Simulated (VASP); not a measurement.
# Tb (Im-3m) in VASP: a series of runs

The runs below take Tb through single point, electric field gradients, with PBE.

All numbers are computed with VASP 6.6.1; they aren't measurements. Logs are shortened: lines on timing, memory, paths and dates and some standing lists are left out, and cuts for length are marked.

### Step 1. The cell of the first run

It takes space group Im-3m (No. 229, cubic). The conventional cell has a = 4.030 Å, b = 4.030 Å, c = 4.030 Å, α = 90.00°, β = 90.00°, γ = 90.00°. Within 4.6 Å of Tb (site symmetry m-3m) lie 14 Tb at 3.49 to 4.03 Å.

This isn't the form of Tb at room conditions, which is hcp.

### Step 2. Single point, PBE, collinear spin, ferromagnetic start

POSCAR reads:

```
Tb
1.0
   -2.0152260623      2.0152260623      2.0152260623
    2.0152260623     -2.0152260623      2.0152260623
    2.0152260623      2.0152260623     -2.0152260623
Tb
1
Direct
    0.0000000000      0.0000000000      0.0000000000
```

INCAR.step1 reads:

```
SYSTEM = Tb
ALGO = Normal
EDIFF = 1E-6
ENCUT = 520
GGA = PE
ISIF = 2
ISMEAR = -1
ISPIN = 2
LASPH = .TRUE.
LCHARG = .TRUE.
LMAXMIX = 6
LREAL = .FALSE.
LWAVE = .FALSE.
MAGMOM = 6
NBANDS = 20
NELM = 150
PREC = Accurate
SIGMA = 0.08
```

KPOINTS.step1 reads:

```
k-points
0
G
  13 13 13
  0 0 0
```

INCAR.step2 reads:

```
SYSTEM = Tb
ALGO = Normal
EDIFF = 1E-6
ENCUT = 520
GGA = PE
ICHARG = 11
ISIF = 2
ISMEAR = -5
ISPIN = 2
LASPH = .TRUE.
LCHARG = .FALSE.
LMAXMIX = 6
LORBIT = 11
LREAL = .FALSE.
LWAVE = .FALSE.
MAGMOM = 6
NBANDS = 20
NEDOS = 1001
NELM = 150
PREC = Accurate
SIGMA = 0.08
```

KPOINTS.step2 reads:

```
k-points
0
G
  20 20 20
  0 0 0
```

Potentials or basis: VASP PAW PBE potentials, release 64 (Tb).

On the command line:

```
cat potpaw_PBE.64/Tb/POTCAR > POTCAR
cp INCAR.step1 INCAR
cp KPOINTS.step1 KPOINTS
mpirun -np 1 vasp_std > vasp.out
cp INCAR.step2 INCAR
cp KPOINTS.step2 KPOINTS
mpirun -np 1 vasp_std > vasp.out
```

OUTCAR:

```text
SYSTEM = Tb
   EDIFF = 1E-6
   ENCUT = 520
   GGA = PE
   ICHARG = 11
   ISIF = 2
   ISMEAR = -5
   ISPIN = 2
   LASPH = .TRUE.
   LORBIT = 11
   LREAL = .FALSE.
   NELM = 150
   PREC = Accurate

 ion  position               nearest neighbor table
   1  0.000  0.000  0.000-

  LATTYP: Found a body centered cubic cell.
 ALAT       =     4.0304521246

  Lattice vectors:

 A1 = (  -2.0152260623,   2.0152260623,   2.0152260623)
 A2 = (   2.0152260623,  -2.0152260623,   2.0152260623)
 A3 = (   2.0152260623,   2.0152260623,  -2.0152260623)

Analysis of symmetry for initial positions (statically):
=====================================================================
 Subroutine PRICEL returns:
 Original cell was already a primitive cell.

 Routine SETGRP: Setting up the symmetry group for a
 body centered cubic supercell.

 Subroutine GETGRP returns: Found 48 space group operations
 (whereof 48 operations were pure point group operations)
 out of a pool of 48 trial point group operations.

The static configuration has the point symmetry O_h .

Analysis of symmetry for dynamics (positions and initial velocities):
=====================================================================
 Subroutine PRICEL returns:
 Original cell was already a primitive cell.

 Routine SETGRP: Setting up the symmetry group for a
 body centered cubic supercell.

 Subroutine GETGRP returns: Found 48 space group operations
 (whereof 48 operations were pure point group operations)
 out of a pool of 48 trial point group operations.

The dynamic configuration has the point symmetry O_h .

Analysis of structural, dynamic, and magnetic symmetry:
=====================================================================
 Subroutine PRICEL returns:
 Original cell was already a primitive cell.

 Routine SETGRP: Setting up the symmetry group for a
 body centered cubic supercell.

 Subroutine GETGRP returns: Found 48 space group operations
 (whereof 48 operations were pure point group operations)
 out of a pool of 48 trial point group operations.

The overall configuration has the point symmetry O_h .

 Subroutine INISYM returns: Found 48 space group operations
 (whereof 48 operations are pure point group operations),
 and found     1 'primitive' translations

----------------------------------------------------------------------------------------

                                     Primitive cell

  volume of cell :      32.7364

  direct lattice vectors                    reciprocal lattice vectors
    -2.015226062  2.015226062  2.015226062     0.000000000  0.248111122  0.248111122
     2.015226062 -2.015226062  2.015226062     0.248111122  0.000000000  0.248111122
     2.015226062  2.015226062 -2.015226062     0.248111122  0.248111122  0.000000000

  length of vectors
     3.490473929  3.490473929  3.490473929     0.350882114  0.350882114  0.350882114

  position of ions in fractional coordinates (direct lattice)
     0.000000000  0.000000000  0.000000000

  ion indices of the primitive-cell ions
   primitive index   ion index
                 1           1

----------------------------------------------------------------------------------------

 KPOINTS: k-points

Automatic generation of k-mesh.
 Grid dimensions read from file:
 generate k-points for:   20   20   20

 Generating k-lattice:

  Cartesian coordinates                     Fractional coordinates (reciprocal lattice)
     0.000000000  0.012405556  0.012405556     0.050000000  0.000000000  0.000000000
     0.012405556  0.000000000  0.012405556     0.000000000  0.050000000  0.000000000
     0.012405556  0.012405556  0.000000000     0.000000000  0.000000000  0.050000000

  Length of vectors
     0.017544106  0.017544106  0.017544106

  Shift w.r.t. Gamma in fractional coordinates (k-lattice)
     0.000000000  0.000000000  0.000000000

 TETIRR: Found   9408 inequivalent tetrahedra from    48000

 Subroutine IBZKPT returns following result:
 ===========================================

 Found    256 irreducible k-points:

 Following reciprocal coordinates:
            Coordinates               Weight
  0.000000  0.000000  0.000000      1.000000
  0.050000  0.000000  0.000000     12.000000
  0.100000  0.000000  0.000000     12.000000
  0.150000  0.000000  0.000000     12.000000
  0.200000  0.000000  0.000000     12.000000
  0.250000  0.000000  0.000000     12.000000
[... 16 lines left out ...]
  0.200000  0.100000  0.000000     48.000000
  0.250000  0.100000  0.000000     48.000000
 [... further k-points ...]
   k-points           NKPTS =    256   k-points in BZ     NKDIM =    256   number of bands    NBANDS=     20
   number of dos      NEDOS =   1001   number of ions     NIONS =      1
   total plane-waves  NPLWV =  21952
   dimension x,y,z NGX =    28 NGY =   28 NGZ =   28
   dimension x,y,z NGXF=    56 NGYF=   56 NGZF=   56
   ions per type =               1
   NGX,Y,Z   is equivalent  to a cutoff of  13.34, 13.34, 13.34 a.u.
   NGXF,Y,Z  is equivalent  to a cutoff of  26.67, 26.67, 26.67 a.u.
 SYSTEM =  Tb
   PREC   = accura    normal or accurate (medium, high low for compatibility)
   ISTART =      0    job   : 0-new  1-cont  2-samecut
   ICHARG =     11    charge: 1-file 2-atom 10-const
   ISPIN  =      2    spin polarized calculation?
   LNONCOLLINEAR =      F non collinear calculations
   LSORBIT =      F    spin-orbit coupling
   LASPH  =      T    aspherical Exc in radial PAW
   ENCUT  =  520.0 eV  38.22 Ry    6.18 a.u.   6.49  6.49  6.49*2*pi/ulx,y,z
   NELM   =    150;   NELMIN=  2; NELMDL=  0     # of ELM steps
   EDIFF  = 0.1E-05   stopping-criterion for ELM
   LREAL  =      F    real-space projection
[... 7 lines left out ...]
   TEBEG  =    0.0;   TEEND  =   0.0 temperature during run
   PSTRESS=    0.0 pullay stress
   NELECT =      19.0000    total number of electrons
   NUPDOWN=      -1.0000    fix difference up-down
   EMIN   =  10.00;   EMAX   =-10.00  energy-range for DOS
   EFERMI =   0.00;   METHOD = LEGACY
   ISMEAR =    -5;   SIGMA  =   0.08  broadening in eV -4-tet -1-fermi 0-gaus
   EFERMI_NEDOS =   21; number of points for ismear=-14 and -15
   IALGO  =     38    algorithm
   IMIX   =      4    mixing-type and parameters
     AMIX     =   0.40;   BMIX     =  1.00
     AMIX_MAG =   1.60;   BMIX_MAG =  1.00
  volume/ion in A,a.u.               =      32.74       220.92
  Fermi-wavevector in a.u.,A,eV,Ry     =   1.365575  2.580563 25.372082  1.864795
  Thomas-Fermi vector in A             =   2.491791
   LORBIT       =     11    0 simple, 1 ext, 2 COOP (PROOUT), +10 PAW based schemes
   GGA     = PE    functional components
   LHFCALC =     F    Hartree Fock is set to
   AEXX    =    0.0000 exact exchange contribution
   IVDW    =     0    specifies the selected vdW correction
   LEPSILON=     F    determine dielectric tensor
   LRPA    =     F    only Hartree local field effects (RPA)
 spin polarized calculation
 Fermi weights with tetrahedron method with Bloechl corrections
  energy-cutoff  :      520.00
  volume of cell :       32.74
 maximum number of plane-waves:       935
 NGX is ok and might be reduce to    28

 number of electron      19.0000001 magnetization       5.9025592

 Free energy of the ion-electron system (eV)
  ---------------------------------------------------
  ext. energy  EPLUGINS =         0.00000000
  ---------------------------------------------------
  free energy    TOTEN  =        -9.42706639 eV

  energy without entropy =       -9.42706639  energy(sigma->0) =       -9.42706639

 E-fermi :   2.9077     XC(G=0):  -9.9967

 val. band max:        2.9283477239   @ k =   0.3000   0.3000   0.1000
 cond. band min:       2.8799221019   @ k =  -0.3500  -0.4000   0.1000
 fundamental gap:     -0.0484256220
 Fermi energy:         2.9077460576

 spin component 1

 k-point     1 :       0.0000    0.0000    0.0000
  band No.  band energies     occupation
      1     -43.2541      1.00000
      2     -19.5521      1.00000
      3     -19.5521      1.00000
      4     -19.5521      1.00000
      5      -2.1264      1.00000
      6      -1.1672      1.00000
[... 12 lines left out ...]
     19      13.6447      0.00000
     20      13.6447      0.00000

 k-point     2 :       0.0500    0.0000    0.0000
  band No.  band energies     occupation
      1     -43.2527      1.00000
      2     -19.5696      1.00000
      3     -19.5575      1.00000
      4     -19.5521      1.00000
      5      -2.0543      1.00000
      6      -1.1694      1.00000
[... 12 lines left out ...]
     19      13.7759      0.00000
     20      13.8556      0.00000
[... 465 lines left out ...]
      3     -19.6635      1.00000
      4     -19.5762      1.00000
      5      -1.2170      1.00000
      6      -1.1980      1.00000
[... 12 lines left out ...]
     19      14.7680      0.00000
     20      16.0518      0.00000

 k-point    24 :       0.2500    0.1000    0.0000
  band No.  band energies     occupation
      1     -43.2120      1.00000
      2     -20.0075      1.00000
      3     -19.7019      1.00000
      4     -19.5778      1.00000
      5      -1.2283      1.00000
      6      -1.2090      1.00000
[... 12 lines left out ...]
     19      14.0670      0.00000
     20      16.7868      0.00000

 [... further k-points ...]

 spin component 2

 k-point     1 :       0.0000    0.0000    0.0000
  band No.  band energies     occupation
      1     -40.6944      1.00000
      2     -17.6591      1.00000
      3     -17.6591      1.00000
      4     -17.6591      1.00000
      5      -1.7359      1.00000
      6       2.8061      1.00000
[... 12 lines left out ...]
     19      14.0004      0.00000
     20      14.0004      0.00000

 k-point     2 :       0.0500    0.0000    0.0000
  band No.  band energies     occupation
      1     -40.6926      1.00000
      2     -17.6804      1.00000
      3     -17.6654      1.00000
      4     -17.6592      1.00000
      5      -1.6606      1.00000
      6       2.8039      1.00000
[... 12 lines left out ...]
     19      14.1343      0.00000
     20      14.2337      0.00000
[... 465 lines left out ...]
      3     -17.7905      1.00000
      4     -17.6885      1.00000
      5       0.0414      1.00000
      6       2.7592      1.00000
[... 12 lines left out ...]
     19      15.4227      0.00000
     20      16.5380      0.00000

 k-point    24 :       0.2500    0.1000    0.0000
  band No.  band energies     occupation
      1     -40.6426      1.00000
      2     -18.2053      1.00000
      3     -17.8355      1.00000
      4     -17.6908      1.00000
      5       0.5318      1.00000
      6       2.7635      1.00000
[... 12 lines left out ...]
     19      14.8102      0.00000
     20      17.1901      0.00000

 [... further k-points ...]
[... 5 lines left out ...]
  --------------------------------------------------------------------------------------
  -------------------------------------------------------------------------------------
  Total       -0.7478633     -0.7478633     -0.7478633      0.0000000     -0.0000000      0.0000000
  in kB      -36.6017216    -36.6017216    -36.6017216      0.0000000     -0.0000000      0.0000000
  external PRESSURE =     -36.6017216 kB  Pullay stress =       0.0000000 kB

 VOLUME and BASIS-vectors are now :
 -----------------------------------------------------------------------------
  energy-cutoff  :      520.00
  volume of cell :       32.74
      direct lattice vectors                 reciprocal lattice vectors
    -2.015226062  2.015226062  2.015226062     0.000000000  0.248111122  0.248111122
     2.015226062 -2.015226062  2.015226062     0.248111122  0.000000000  0.248111122
     2.015226062  2.015226062 -2.015226062     0.248111122  0.248111122  0.000000000

 POSITION                                       TOTAL-FORCE (eV/Angst)
 -----------------------------------------------------------------------------------
      0.00000      0.00000      0.00000         0.000000      0.000000     -0.000000
 -----------------------------------------------------------------------------------
    total drift:                                0.000000      0.000000      0.000000

  FREE ENERGIE OF THE ION-ELECTRON SYSTEM (eV)
  ---------------------------------------------------
  free  energy   TOTEN  =        -9.4270663909 eV

  energy  without entropy=       -9.4270663909  energy(sigma->0) =       -9.42706639

 total charge

# of ion       s       p       d       f       tot
--------------------------------------------------
    1        2.084   5.603   0.484   8.134  16.305

 magnetization (x)

# of ion       s       p       d       f       tot
--------------------------------------------------
    1        0.000  -0.047   0.075   5.659   5.687
```

Run time: 5.2 min. Hardware: 1 thread of Intel Xeon 6975P-C (Granite Rapids), shared host; peak memory 0.43 GiB.

What came out:

```yaml
Net_moment: 5.90 μB per cell
Site_moments: Tb +5.69 μB
Valence_electrons_inside_the_program's_atomic_spheres: Tb 16.30
```

Caveat: the magnetic or orbital state may not be the lowest; spin-orbit coupling is left out, which moves the levels of the heavy elements; semilocal functionals describe open f shells poorly, which spoils levels, moments and volumes; tetrahedron occupations give inexact forces and stress in metals.

(Continued in part 2 of 2.)
